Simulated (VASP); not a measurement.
# Ti5H in VASP: single point with PBE

Aim: the single point of Ti5H with PBE.

Program: VASP 6.6.1. These are calculated values, not measurements. Logs are shortened: lines on timing, memory, paths and dates and some standing lists are left out, and cuts for length are marked.

### 1 The cell of the first run

The cell holds a slab with vacuum, 6 atoms: a = 2.938 Å, b = 2.938 Å, c = 26.212 Å, α = 90.00°, β = 90.00°, γ = 120.00°.

### 2 Single point, PBE, collinear spin

INCAR reads:

```
  ALGO = Normal
  AMIX = 0.1
  AMIX_MAG = 0.4
  BMIX = 1E-4
  BMIX_MAG = 1E-4
  DIPOL = 0.5 0.5 0.378
  EDIFF = 1E-6
  ENCUT = 450
  GGA = PE
  GGA_COMPAT = F
  IDIPOL = 3
  ISIF = 2
  ISMEAR = 0
  ISPIN = 2
  KPAR = 4
  LASPH = T
  LCHARG = T
  LDIPOL = T
  LMAXMIX = 4
  LORBIT = 11
  LREAL = F
  LVACPOTAV = T
  LVHAR = T
  LWAVE = F
  MAGMOM = 0 0 0 0 0 1
  NBANDS = 44
  NELM = 300
  NELMDL = -8
  PREC = Accurate
  SIGMA = 0.1
```

KPOINTS reads:

```
k-points
0
Gamma
  9 9 1
```

POSCAR reads:

```
Ti5H
1.0
    2.9381632084      0.0000000000      0.0000000000
   -1.4690816042      2.5445239789      0.0000000000
    0.0000000000      0.0000000000     26.2117060745
Ti H
5 1
Direct
    0.6666666667      0.3333333333      0.1526035729
    0.3333333333      0.6666666667      0.2413132777
    0.6666666667      0.3333333333      0.3306032017
    0.3333333333      0.6666666667      0.4219530445
    0.6666666667      0.3333333333      0.5040383879
    0.6666666667      0.3333333333      0.6173465408
```

Potentials or basis: VASP PAW PBE potentials, release 64 (Ti_sv, H).

On the command line:

```bash
cat potpaw_PBE.64/Ti_sv/POTCAR potpaw_PBE.64/H/POTCAR > POTCAR
mpirun -np 4 vasp_std > vasp.out
```

OUTCAR:

```text
AMIX = 0.1
   AMIX_MAG = 0.4
   EDIFF = 1E-6
   ENCUT = 450
   GGA = PE
   ISIF = 2
   ISMEAR = 0
   ISPIN = 2
   LASPH = T
   LORBIT = 11
   LREAL = F
   NELM = 300
   NELMDL = -8
   PREC = Accurate

 ion  position               nearest neighbor table
   1  0.667  0.333  0.153-   2 2.88   2 2.88   2 2.88
   2  0.333  0.667  0.241-   1 2.88   1 2.88   1 2.88   3 2.89   3 2.89   3 2.89
   3  0.667  0.333  0.331-   2 2.89   2 2.89   2 2.89
   4  0.333  0.667  0.422-   5 2.74   5 2.74   5 2.74
   5  0.667  0.333  0.504-   4 2.74   4 2.74   4 2.74
   6  0.667  0.333  0.617-

  LATTYP: Found a hexagonal cell.
 ALAT       =     2.9381632084
 C/A-ratio  =     8.9211198342

  Lattice vectors:

 A1 = (   2.9381632084,   0.0000000000,   0.0000000000)
 A2 = (  -1.4690816042,   2.5445239789,   0.0000000000)
 A3 = (   0.0000000000,   0.0000000000,  26.2117060745)

Analysis of symmetry for initial positions (statically):
=====================================================================
 Subroutine PRICEL returns:
 Original cell was already a primitive cell.

 Routine SETGRP: Setting up the symmetry group for a
 hexagonal supercell.

 Subroutine GETGRP returns: Found  6 space group operations
 (whereof  6 operations were pure point group operations)
 out of a pool of 24 trial point group operations.

The static configuration has the point symmetry C_3v.

Analysis of symmetry for dynamics (positions and initial velocities):
=====================================================================
 Subroutine PRICEL returns:
 Original cell was already a primitive cell.

 Routine SETGRP: Setting up the symmetry group for a
 hexagonal supercell.

 Subroutine GETGRP returns: Found  6 space group operations
 (whereof  6 operations were pure point group operations)
 out of a pool of 24 trial point group operations.

The dynamic configuration has the point symmetry C_3v.

Analysis of structural, dynamic, and magnetic symmetry:
=====================================================================
 Subroutine PRICEL returns:
 Original cell was already a primitive cell.

 Routine SETGRP: Setting up the symmetry group for a
 hexagonal supercell.

 Subroutine GETGRP returns: Found  6 space group operations
 (whereof  6 operations were pure point group operations)
 out of a pool of 24 trial point group operations.

The overall configuration has the point symmetry C_3v.

 Subroutine INISYM returns: Found  6 space group operations
 (whereof  6 operations are pure point group operations),
 and found     1 'primitive' translations

----------------------------------------------------------------------------------------

                                     Primitive cell

  volume of cell :     195.9647

  direct lattice vectors                    reciprocal lattice vectors
     2.938163208  0.000000000  0.000000000     0.340348690  0.196500408  0.000000000
    -1.469081604  2.544523979  0.000000000     0.000000000  0.393000816  0.000000000
     0.000000000  0.000000000 26.211706075     0.000000000  0.000000000  0.038150893

  length of vectors
     2.938163208  2.938163208 26.211706075     0.393000816  0.393000816  0.038150893

  position of ions in fractional coordinates (direct lattice)
     0.666666667  0.333333333  0.152603573
     0.333333333  0.666666667  0.241313278
     0.666666667  0.333333333  0.330603202
     0.333333333  0.666666667  0.421953045
     0.666666667  0.333333333  0.504038388
     0.666666667  0.333333333  0.617346541

  ion indices of the primitive-cell ions
   primitive index   ion index
                 1           1
                 2           2
                 3           3
                 4           4
                 5           5
                 6           6

----------------------------------------------------------------------------------------

 KPOINTS: k-points

[... 33 lines left out ...]
  0.222222  0.222222  0.000000      6.000000
  0.333333  0.222222  0.000000     12.000000
  0.333333  0.333333  0.000000      2.000000
   k-points           NKPTS =     12   k-points in BZ     NKDIM =     12   number of bands    NBANDS=     44
   number of dos      NEDOS =    301   number of ions     NIONS =      6
   total plane-waves  NPLWV =  76800
   dimension x,y,z NGX =    20 NGY =   20 NGZ =  192
   dimension x,y,z NGXF=    40 NGYF=   40 NGZF=  384
   ions per type =               5   1
   NGX,Y,Z   is equivalent  to a cutoff of  11.32, 11.32, 12.18 a.u.
   NGXF,Y,Z  is equivalent  to a cutoff of  22.63, 22.63, 24.35 a.u.
 SYSTEM =  unknown system
   PREC   = accura    normal or accurate (medium, high low for compatibility)
   ISTART =      0    job   : 0-new  1-cont  2-samecut
   ICHARG =      2    charge: 1-file 2-atom 10-const
   ISPIN  =      2    spin polarized calculation?
   LNONCOLLINEAR =      F non collinear calculations
   LSORBIT =      F    spin-orbit coupling
   LASPH  =      T    aspherical Exc in radial PAW
   ENCUT  =  450.0 eV  33.07 Ry    5.75 a.u.   5.08  5.08 45.34*2*pi/ulx,y,z
   NELM   =    300;   NELMIN=  2; NELMDL= -8     # of ELM steps
   EDIFF  = 0.1E-05   stopping-criterion for ELM
   LREAL  =      F    real-space projection
   EDIFFG = 0.1E-04   stopping-criterion for IOM
   NSW    =      0    number of steps for IOM
   IBRION =     -1    ionic relax: 0-MD 1-quasi-New 2-CG
   NFREE  =      0    steps in history (QN), initial steepest desc. (CG)
   ISIF   =      2    stress and relaxation
   ISYM   =      2    0-nonsym 1-usesym 2-fastsym
   POTIM  = 0.5000    time-step for ionic-motion
   TEBEG  =    0.0;   TEEND  =   0.0 temperature during run
   PSTRESS=    0.0 pullay stress
   NELECT =      61.0000    total number of electrons
   NUPDOWN=      -1.0000    fix difference up-down
   EMIN   =  10.00;   EMAX   =-10.00  energy-range for DOS
   EFERMI =   0.00;   METHOD = LEGACY
   ISMEAR =     0;   SIGMA  =   0.10  broadening in eV -4-tet -1-fermi 0-gaus
   EFERMI_NEDOS =   21; number of points for ismear=-14 and -15
   IALGO  =     38    algorithm
   IMIX   =      4    mixing-type and parameters
     AMIX     =   0.10;   BMIX     =  0.00
     AMIX_MAG =   0.40;   BMIX_MAG =  0.00
  volume/ion in A,a.u.               =      32.66       220.41
  Fermi-wavevector in a.u.,A,eV,Ry     =   1.109495  2.096642 16.748502  1.230980
  Thomas-Fermi vector in A             =   2.246036
   LORBIT       =     11    0 simple, 1 ext, 2 COOP (PROOUT), +10 PAW based schemes
   GGA     = PE    functional components
   LHFCALC =     F    Hartree Fock is set to
   AEXX    =    0.0000 exact exchange contribution
   IVDW    =     0    specifies the selected vdW correction
   LEPSILON=     F    determine dielectric tensor
   LRPA    =     F    only Hartree local field effects (RPA)
 spin polarized calculation
 Gauss-broadening in eV      SIGMA  =   0.10
  energy-cutoff  :      450.00
  volume of cell :      195.96
 maximum number of plane-waves:      4279
   NGX = 11   NGY = 11   NGZ = 91

 dipolmoment           0.000000      0.000000     -0.524919 electrons x Angstroem

 number of electron      60.9999986 magnetization       0.0140663

 dipolmoment           0.000000      0.000000      0.049477 electrons x Angstroem

 Free energy of the ion-electron system (eV)
  ---------------------------------------------------
  ext. energy  EPLUGINS =         0.00000000
  ---------------------------------------------------
  free energy    TOTEN  =       -38.75982411 eV

  energy without entropy =      -38.71080709  energy(sigma->0) =      -38.73531560

 E-fermi :   1.1011     XC(G=0):  -6.2134

 val. band max:        1.1003203222   @ k =   0.3333   0.1111   0.0000
 cond. band min:       1.1010913499   @ k =   0.3333   0.1111   0.0000
 fundamental gap:      0.0007710276
 Fermi energy:         1.1010759668

 spin component 1

 k-point     1 :       0.0000    0.0000    0.0000
  band No.  band energies     occupation
      1     -55.8683      1.00000
      2     -55.7483      1.00000
      3     -55.6858      1.00000
      4     -55.6277      1.00000
      5     -55.6018      1.00000
      6     -32.3207      1.00000
[... 529 lines left out ...]
     41       3.5629      0.00000
     42       3.9341      0.00000
 Fermi energy:         1.1010759668

 spin component 2

 k-point     1 :       0.0000    0.0000    0.0000
  band No.  band energies     occupation
      1     -56.1307      1.00000
      2     -55.8632      1.00000
      3     -55.7147      1.00000
      4     -55.6478      1.00000
      5     -55.5734      1.00000
      6     -32.5776      1.00000
[... 529 lines left out ...]
     41       3.5617      0.00000
     42       3.9770      0.00000
 [bands above 42 left out]

------------------------ aborting loop because EDIFF is reached ----------------------------------------

  FORCE on cell =-STRESS in cart. coord.  units (eV):
  Direction    XX          YY          ZZ          XY          YZ          ZX
  --------------------------------------------------------------------------------------
  -------------------------------------------------------------------------------------
  Total       -1.2423257     -1.2423257     -3.0795223      0.0000000      0.0000000      0.0000000
  in kB      -10.1570668    -10.1570668    -25.1777078      0.0000000      0.0000000      0.0000000
  external PRESSURE =     -15.1639472 kB  Pullay stress =       0.0000000 kB

 VOLUME and BASIS-vectors are now :
 -----------------------------------------------------------------------------
  energy-cutoff  :      450.00
  volume of cell :      195.96
      direct lattice vectors                 reciprocal lattice vectors
     2.938163208  0.000000000  0.000000000     0.340348690  0.196500408  0.000000000
    -1.469081604  2.544523979  0.000000000     0.000000000  0.393000816  0.000000000
     0.000000000  0.000000000 26.211706075     0.000000000  0.000000000  0.038150893

 POSITION                                       TOTAL-FORCE (eV/Angst)
 -----------------------------------------------------------------------------------
      1.46908      0.84817      4.00000         0.000000     -0.000000      0.545319
     -0.00000      1.69635      6.32523        -0.000000      0.000000     -0.531917
      1.46908      0.84817      8.66567         0.000000      0.000000      0.028688
     -0.00000      1.69635     11.06011        -0.000000     -0.000000     -0.310201
      1.46908      0.84817     13.21171         0.000000     -0.000000      0.940600
      1.46908      0.84817     16.18171        -0.000000      0.000000     -0.672489
 -----------------------------------------------------------------------------------
    total drift:                               -0.000001      0.000000      0.002533

  FREE ENERGIE OF THE ION-ELECTRON SYSTEM (eV)
  ---------------------------------------------------
  free  energy   TOTEN  =       -38.7598241115 eV

  energy  without entropy=      -38.7108070873  energy(sigma->0) =      -38.73531560

 vacuum level on the upper side and lower side of the slab         6.740         5.542

 total charge

# of ion       s       p       d       tot
------------------------------------------
    1        2.249   6.061   1.886  10.196
    2        2.246   6.120   1.873  10.239
    3        2.246   6.116   1.875  10.236
    4        2.252   6.130   1.895  10.278
    5        2.249   6.082   1.898  10.228
    6        0.378   0.001   0.000   0.378
--------------------------------------------------
tot         11.620  30.510   9.427  51.556

 magnetization (x)

# of ion       s       p       d       tot
------------------------------------------
    1        0.000   0.000   0.006   0.006
    2       -0.000  -0.001  -0.011  -0.011
    3       -0.001  -0.001  -0.033  -0.035
    4        0.001   0.006   0.122   0.129
    5       -0.014  -0.040  -0.474  -0.527
    6        0.309   0.000   0.000   0.309
--------------------------------------------------
tot          0.296  -0.036  -0.390  -0.129
```

Wall time 3.1 min (4 MPI ranks of Intel Xeon Platinum 8488C (Sapphire Rapids), shared host); peak memory 0.39 GiB.

What came out:

```
Free energy                                           : -38.7598 eV
Largest force                                         : 0.941 eV/Å
Net moment                                            : 0.01 μB per cell
Site moments                                          : Ti +0.01, -0.01, -0.04, +0.13, -0.53; H +0.31 μB
Valence electrons inside the program's atomic spheres : Ti 10.20, 10.24, 10.28, 10.23 (each value once); H 0.38
```

Forces in eV/Å, atoms in the order of the input:
```
Ti   0.000  0.000  0.545
Ti   0.000  0.000 -0.532
Ti   0.000  0.000  0.029
Ti   0.000  0.000 -0.310
Ti   0.000  0.000  0.941
H    0.000  0.000 -0.672
```
